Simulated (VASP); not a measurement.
# CaSe (Fm-3m) in VASP: G0W0 quasiparticle levels with PBE

Aim: the G0W0 quasiparticle levels of CaSe with PBE.

Everything below comes from runs of VASP 6.6.1. Logs are shortened: lines on timing, memory, paths and dates and some standing lists are left out, and cuts for length are marked.

## (1) The cell of the first run

It takes space group Fm-3m (No. 225, cubic). Conventional cell: a = 5.935 Å, b = 5.935 Å, c = 5.935 Å, α = 90.00°, β = 90.00°, γ = 90.00°. Within 3.9 Å of Ca (site symmetry m-3m) lie 6 Se at 2.97 Å. Within 3.9 Å of Se (site symmetry m-3m) lie 6 Ca at 2.97 Å.

## (2) G0W0 quasiparticle levels, PBE

Contents of POSCAR:

```
CaSe
1.0
    0.0000000000      2.9675306017      2.9675306017
    2.9675306017      0.0000000000      2.9675306017
    2.9675306017      2.9675306017      0.0000000000
Ca Se
1 1
Direct
    0.0000000000      0.0000000000      0.0000000000
    0.5000000000      0.5000000000      0.5000000000
```

Contents of INCAR.step1:

```
SYSTEM = CaSe
  PREC = Accurate
  ENCUT = 500
  EDIFF = 1E-8
  ISMEAR = 0
  SIGMA = 0.01
  LREAL = .FALSE.
  LASPH = .TRUE.
  NELM = 60
  ALGO = Normal
  LWAVE = .TRUE.
  LCHARG = .FALSE.
  GGA = PE
```

Contents of INCAR.step2:

```
SYSTEM = CaSe
  PREC = Accurate
  ENCUT = 500
  EDIFF = 1E-8
  ISMEAR = 0
  SIGMA = 0.01
  LREAL = .FALSE.
  LASPH = .TRUE.
  NELM = 1
  ALGO = Exact
  LWAVE = .TRUE.
  LCHARG = .FALSE.
  GGA = PE
  NBANDS = 77
  LOPTICS = .TRUE.
  ISTART = 1
```

Contents of INCAR.step3:

```
SYSTEM = CaSe
  PREC = Accurate
  ENCUT = 500
  EDIFF = 1E-8
  ISMEAR = 0
  SIGMA = 0.01
  LREAL = .FALSE.
  LASPH = .TRUE.
  ALGO = EVGW0
  LWAVE = .FALSE.
  LCHARG = .FALSE.
  GGA = PE
  NELMGW = 1
  NBANDS = 77
  ENCUTGW = 150.0
  NOMEGA = 96
  PRECFOCK = Fast
  ISTART = 1
  NBANDSGW = 16
  OMEGAMAX = 20
```

Contents of KPOINTS:

```
regular mesh
0
G
  4 4 4
  0 0 0
```

Potentials or basis: VASP PAW PBE potentials, release 64 (Ca_sv_GW, Se_GW).

Run with:

```sh
$ cat potpaw_PBE.64/Ca_sv_GW/POTCAR potpaw_PBE.64/Se_GW/POTCAR > POTCAR
$ cp INCAR.step1 INCAR
$ mpirun -np 1 vasp_std > vasp.out
$ cp INCAR.step2 INCAR
$ mpirun -np 1 vasp_std > vasp.out
$ cp INCAR.step3 INCAR
$ mpirun -np 1 vasp_std > vasp.out
```

OUTCAR:

```text
SYSTEM = CaSe
   PREC = Accurate
   ENCUT = 500
   EDIFF = 1E-8
   ISMEAR = 0
   LREAL = .FALSE.
   LASPH = .TRUE.
   GGA = PE
   NELMGW = 1
   ENCUTGW = 150.0
   PRECFOCK = Fast
   ISTART = 1

 ion  position               nearest neighbor table
   1  0.000  0.000  0.000-   2 2.97   2 2.97   2 2.97   2 2.97   2 2.97   2 2.97
   2  0.500  0.500  0.500-   1 2.97   1 2.97   1 2.97   1 2.97   1 2.97   1 2.97

  LATTYP: Found a face centered cubic cell.
 ALAT       =     5.9350612034

  Lattice vectors:

 A1 = (   0.0000000000,   2.9675306017,   2.9675306017)
 A2 = (   2.9675306017,   0.0000000000,   2.9675306017)
 A3 = (   2.9675306017,   2.9675306017,   0.0000000000)

Analysis of symmetry for initial positions (statically):
=====================================================================
 Subroutine PRICEL returns:
 Original cell was already a primitive cell.

 Routine SETGRP: Setting up the symmetry group for a
 face centered cubic supercell.

 Subroutine GETGRP returns: Found 48 space group operations
 (whereof 48 operations were pure point group operations)
 out of a pool of 48 trial point group operations.

The static configuration has the point symmetry O_h .

Analysis of symmetry for dynamics (positions and initial velocities):
=====================================================================
 Subroutine PRICEL returns:
 Original cell was already a primitive cell.

 Routine SETGRP: Setting up the symmetry group for a
 face centered cubic supercell.

 Subroutine GETGRP returns: Found 48 space group operations
 (whereof 48 operations were pure point group operations)
 out of a pool of 48 trial point group operations.

The dynamic configuration has the point symmetry O_h .

 Subroutine INISYM returns: Found 48 space group operations
 (whereof 48 operations are pure point group operations),
 and found     1 'primitive' translations

----------------------------------------------------------------------------------------

                                     Primitive cell

  volume of cell :      52.2656

  direct lattice vectors                    reciprocal lattice vectors
     0.000000000  2.967530602  2.967530602    -0.168490259  0.168490259  0.168490259
     2.967530602  0.000000000  2.967530602     0.168490259 -0.168490259  0.168490259
     2.967530602  2.967530602  0.000000000     0.168490259  0.168490259 -0.168490259

  length of vectors
     4.196722024  4.196722024  4.196722024     0.291833689  0.291833689  0.291833689

  position of ions in fractional coordinates (direct lattice)
     0.000000000  0.000000000  0.000000000
     0.500000000  0.500000000  0.500000000

  ion indices of the primitive-cell ions
   primitive index   ion index
                 1           1
                 2           2

----------------------------------------------------------------------------------------

 KPOINTS: regular mesh

Automatic generation of k-mesh.
 Grid dimensions read from file:
 generate k-points for:    4    4    4

 Generating k-lattice:

  Cartesian coordinates                     Fractional coordinates (reciprocal lattice)
    -0.042122565  0.042122565  0.042122565     0.250000000  0.000000000  0.000000000
     0.042122565 -0.042122565  0.042122565     0.000000000  0.250000000  0.000000000
     0.042122565  0.042122565 -0.042122565     0.000000000  0.000000000  0.250000000

  Length of vectors
     0.072958422  0.072958422  0.072958422

  Shift w.r.t. Gamma in fractional coordinates (k-lattice)
     0.000000000  0.000000000  0.000000000

 Subroutine IBZKPT returns following result:
 ===========================================

 Found      8 irreducible k-points:

 Following reciprocal coordinates:
            Coordinates               Weight
  0.000000  0.000000  0.000000      1.000000
  0.250000  0.000000  0.000000      8.000000
  0.500000  0.000000  0.000000      4.000000
  0.250000  0.250000  0.000000      6.000000
  0.500000  0.250000  0.000000     24.000000
 -0.250000  0.250000  0.000000     12.000000
  0.500000  0.500000  0.000000      3.000000
 -0.250000  0.500000  0.250000      6.000000
   k-points           NKPTS =      8   k-points in BZ     NKDIM =     64   number of bands    NBANDS=     77
   number of dos      NEDOS =    301   number of ions     NIONS =      2
   total plane-waves  NPLWV =  32768
   dimension x,y,z NGX =    32 NGY =   32 NGZ =   32
   dimension x,y,z NGXF=    64 NGYF=   64 NGZF=   64
   ions per type =               1   1
   NGX,Y,Z   is equivalent  to a cutoff of  12.68, 12.68, 12.68 a.u.
   NGXF,Y,Z  is equivalent  to a cutoff of  25.35, 25.35, 25.35 a.u.
 SYSTEM =  CaSe
   PREC   = accura    normal or accurate (medium, high low for compatibility)
   ISTART =      1    job   : 0-new  1-cont  2-samecut
   ICHARG =      0    charge: 1-file 2-atom 10-const
   ISPIN  =      1    spin polarized calculation?
   LNONCOLLINEAR =      F non collinear calculations
   LSORBIT =      F    spin-orbit coupling
   LASPH  =      T    aspherical Exc in radial PAW
   ENCUT  =  500.0 eV  36.75 Ry    6.06 a.u.   7.65  7.65  7.65*2*pi/ulx,y,z
   NELM   =     60;   NELMIN=  2; NELMDL=  0     # of ELM steps
   EDIFF  = 0.1E-07   stopping-criterion for ELM
   LREAL  =      F    real-space projection
   EDIFFG = 0.1E-06   stopping-criterion for IOM
   NSW    =      0    number of steps for IOM
   IBRION =     -1    ionic relax: 0-MD 1-quasi-New 2-CG
   NFREE  =      0    steps in history (QN), initial steepest desc. (CG)
   ISIF   =      0    stress and relaxation
   ISYM   =      3    0-nonsym 1-usesym 2-fastsym
   POTIM  = 0.5000    time-step for ionic-motion
   TEBEG  =    0.0;   TEEND  =   0.0 temperature during run
   PSTRESS=    0.0 pullay stress
   NELECT =      16.0000    total number of electrons
   NUPDOWN=      -1.0000    fix difference up-down
   EMIN   =  10.00;   EMAX   =-10.00  energy-range for DOS
   EFERMI =   0.00;   METHOD = LEGACY
   ISMEAR =     0;   SIGMA  =   0.01  broadening in eV -4-tet -1-fermi 0-gaus
   EFERMI_NEDOS =   21; number of points for ismear=-14 and -15
   IALGO  =     38    algorithm
   IMIX   =      4    mixing-type and parameters
     AMIX     =   0.40;   BMIX     =  1.00
     AMIX_MAG =   1.60;   BMIX_MAG =  1.00
  volume/ion in A,a.u.               =      26.13       176.35
  Fermi-wavevector in a.u.,A,eV,Ry     =   1.103341  2.085012 16.563196  1.217361
  Thomas-Fermi vector in A             =   2.239797
   LORBIT       =      0    0 simple, 1 ext, 2 COOP (PROOUT), +10 PAW based schemes
   GGA     = PE    functional components
   LHFCALC =     T    Hartree Fock is set to
   PRECFOCK=fast      Normal, Fast or Accurate (Low or Medium for compatibility)
   ENCUT4O =  -1.0   cutoff for four orbital integrals eV
   NKREDX  =     1    reduce k-point grid by
   NKREDY  =     1    reduce k-point grid by
   NKREDZ  =     1    reduce k-point grid by
   AEXX    =    1.0000 exact exchange contribution
   HFSCREEN=    0.0000 screening length (either q_TF or 0.3 A-1)
   HFSCREENC=   0.0000 screening length for correlation (either q_TF or 0.3 A-1)
   ENCUTFOCK=  -1.0 apply spherical cutoff to Coloumb kernel
   IVDW    =     0    specifies the selected vdW correction
   LEPSILON=     F    determine dielectric tensor
   LRPA    =     F    only Hartree local field effects (RPA)
   LRPAFORCE           =     F    calculate RPA forces
   ENCUTGW             = 150.0    cutoff for response function in eV
   ENCUTGWSOFT         = 120.0    soft cutoff for Coulomb kernel in GW response function in eV
   ENCUTLF             =  -1.0    cutoff for local field effects
   NELMGW              =     1    number of iterations in solving QP/BSE equation
   NELMHF              =     1    number of iterations in the inner HF iteration
   NKREDLFX            =     1    NKREDLFY  =   1   NKREDLFZ  =   1
 non-spin polarized calculation
 Gauss-broadening in eV      SIGMA  =   0.01
  energy-cutoff  :      500.00
  volume of cell :       52.27
 maximum number of plane-waves:      1363
 NGX is ok and might be reduce to    32
  NGX = 18; NGY = 18; NGZ = 18
   NGX = 15   NGY = 15   NGZ = 15
 maximum number of plane-waves:       229
 NGX is ok and might be reduce to    18

 QP shifts <psi_nk| G(iteration)W_0 |psi_nk>: iteration 1
 for sc-GW calculations column KS-energies equals QP-energies in previous step
 and V_xc(KS)=  KS-energies - (<T + V_ion + V_H > + <T+V_H+V_ion>^1  + <V_x>^1)

 k-point   1 :       0.0000    0.0000    0.0000
  band No.  KS-energies  QP-energies   sigma(KS)   V_xc(KS)     V^pw_x(r,r')   Z            occupation Imag(sigma)

      1     -36.2092     -37.1903     -22.3943     -20.7303     -34.4490       0.5896       2.0000       0.5750
      2     -17.1994     -18.8224     -22.2852     -19.9505     -27.8729       0.6952       2.0000       0.1756
      3     -17.1994     -18.8224     -22.2852     -19.9505     -27.8729       0.6952       2.0000       0.1756
      4     -17.1994     -18.8224     -22.2852     -19.9505     -27.8729       0.6952       2.0000       0.1756
      5      -8.1614      -8.7917     -13.3718     -12.4507     -19.8103       0.6843       2.0000       1.0954
      6       3.5955       2.8850     -13.0094     -12.0889     -14.7524       0.7719       2.0000       0.0484
[... 8 lines left out ...]
     15      13.2847      13.2533      -6.3953      -6.3553      -1.5806       0.7853       0.0000      -0.3753
     16      15.8241      17.4475     -11.7054     -13.8730      -5.9229       0.7490       0.0000      -0.6975

 k-point   2 :       0.2500    0.0000    0.0000
  band No.  KS-energies  QP-energies   sigma(KS)   V_xc(KS)     V^pw_x(r,r')   Z            occupation Imag(sigma)

      1     -36.2059     -37.1869     -22.3949     -20.7353     -34.4525       0.5910       2.0000       0.5780
      2     -17.2541     -18.8491     -22.1525     -19.8336     -27.7960       0.6879       2.0000       0.2167
      3     -17.2029     -18.8227     -22.2743     -19.9437     -27.8642       0.6950       2.0000       0.1745
      4     -17.2029     -18.8227     -22.2743     -19.9437     -27.8642       0.6950       2.0000       0.1745
      5      -7.8432      -8.4412     -13.6620     -12.7606     -19.9391       0.6634       2.0000       0.9974
      6       1.6149       0.7890     -11.8741     -10.7669     -13.9473       0.7458       2.0000       0.0646
[... 8 lines left out ...]
     15      12.9404      13.9461      -9.9004     -11.2852      -4.7731       0.7263       0.0000      -0.2603
     16      14.0027      14.9849     -10.2451     -11.6193      -5.0243       0.7148       0.0000      -0.3255

 k-point   3 :       0.5000    0.0000    0.0000
  band No.  KS-energies  QP-energies   sigma(KS)   V_xc(KS)     V^pw_x(r,r')   Z            occupation Imag(sigma)

      1     -36.2028     -37.1832     -22.3958     -20.7404     -34.4561       0.5923       2.0000       0.5811
      2     -17.3075     -18.8881     -22.0269     -19.7236     -27.7241       0.6862       2.0000       0.2575
      3     -17.2067     -18.8247     -22.2643     -19.9372     -27.8558       0.6953       2.0000       0.1733
      4     -17.2067     -18.8247     -22.2643     -19.9372     -27.8558       0.6953       2.0000       0.1733
      5      -7.4868      -8.0723     -14.0126     -13.1355     -20.1040       0.6675       2.0000       0.9119
      6       0.3528      -0.5659     -11.4652     -10.1946     -14.0618       0.7231       2.0000       0.1015
[... 74 lines left out ...]
      1     -36.2007     -37.1908     -22.3988     -20.7436     -34.4574       0.5981       2.0000       0.5870
      2     -17.2775     -18.9016     -22.1681     -19.7982     -27.7783       0.6853       2.0000       0.2013
      3     -17.2308     -18.8544     -22.2414     -19.8919     -27.8363       0.6911       2.0000       0.1815
      4     -17.2308     -18.8544     -22.2414     -19.8919     -27.8363       0.6911       2.0000       0.1815
      5      -7.5941      -8.1413     -13.7262     -12.9029     -19.9413       0.6646       2.0000       0.9459
      6       1.0934       0.1414     -12.0238     -10.7259     -14.4896       0.7335       2.0000       0.0761
[... 8 lines left out ...]
     15      13.6499      14.0779      -8.9578      -9.5211      -3.9783       0.7598       0.0000      -0.3770
     16      14.3056      16.0911     -12.3695     -14.9666      -6.4841       0.6875       0.0000      -0.4801

 k-point   8 :      -0.2500    0.5000    0.2500
  band No.  KS-energies  QP-energies   sigma(KS)   V_xc(KS)     V^pw_x(r,r')   Z            occupation Imag(sigma)

      1     -36.2006     -37.1915     -22.3980     -20.7436     -34.4576       0.5989       2.0000       0.5859
      2     -17.2539     -18.8774     -22.2045     -19.8450     -27.8066       0.6881       2.0000       0.1923
      3     -17.2539     -18.8774     -22.2045     -19.8450     -27.8066       0.6881       2.0000       0.1923
      4     -17.2367     -18.8391     -22.1928     -19.8734     -27.8182       0.6909       2.0000       0.1977
      5      -7.5089      -8.0710     -13.8527     -13.0209     -20.0092       0.6757       2.0000       0.9297
      6       1.6316       0.7451     -12.0698     -10.8808     -14.2724       0.7455       2.0000       0.0639
[... 8 lines left out ...]
     15      12.5073      12.9744      -8.7994      -9.4252      -4.1582       0.7464       0.0000      -0.1897
     16      13.0648      14.2133     -10.4940     -12.0955      -5.3204       0.7171       0.0000      -0.2854
```

Wall time 5.2 min (1 thread of Intel Xeon 8259CL, shared host); peak memory 0.57 GiB.

Results:

```
Quasiparticle gap                                   : 3.60 eV
Least direct quasiparticle gap                      : 4.49 eV
Band gap of the starting levels on the mesh         : 2.05 eV
Least direct gap of the starting levels on the mesh : 2.97 eV
```

Caveat: the k points lie up to 0.46 Å⁻¹ apart; bands, screening cutoff and mesh are small and nothing is extrapolated, so the quasiparticle values aren't converged.
